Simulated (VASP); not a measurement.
SiO2, 6 atoms in the cell. The structure is tetragonal, space group P4_2/mnm (No. 136). The conventional cell has a = 4.105 Å, b = 4.105 Å, c = 2.725 Å, α = 90.00°, β = 90.00°, γ = 90.00°. Si (site symmetry mmm) has 6 O at 1.77 Å within 2.4 Å. O (site symmetry m2m) has 3 Si at 1.77 Å and 1 O at 2.26 Å within 2.4 Å. 

- Program: VASP 6.6.1
- Task: single point
- Functional: LDA
- Potentials or basis: VASP PAW LDA potentials, release 64 (Si, O_h)
- Cutoff: 1340 eV
- k mesh: 6 × 6 × 8
- Occupations: gaussian, width 0.05 eV
- Spin: no spin polarisation
- Dipole correction: no
- Further INCAR settings: ALGO = Normal; EDIFF = 1e-06; NBANDS = 25

Potentials or basis: VASP PAW LDA potentials, release 64 (Si, O_h).

Command:

```sh
$ cat potpaw_LDA.64/Si/POTCAR potpaw_LDA.64/O_h/POTCAR > POTCAR
$ mpirun -np 1 vasp_std > vasp.out
```

Hardware: 1 thread of Intel(R) Xeon(R) Platinum 8259CL CPU @ 2.50GHz (Skylake/Cascade Lake) (shared host).

Q: How long does it take, and how much memory?

A: Wall time 3.4 min on 1 thread of Intel(R) Xeon(R) Platinum 8259CL CPU @ 2.50GHz (Skylake/Cascade Lake), on a shared host, peak memory 0.34 GiB. Counts: scf iterations 12, k points 50.
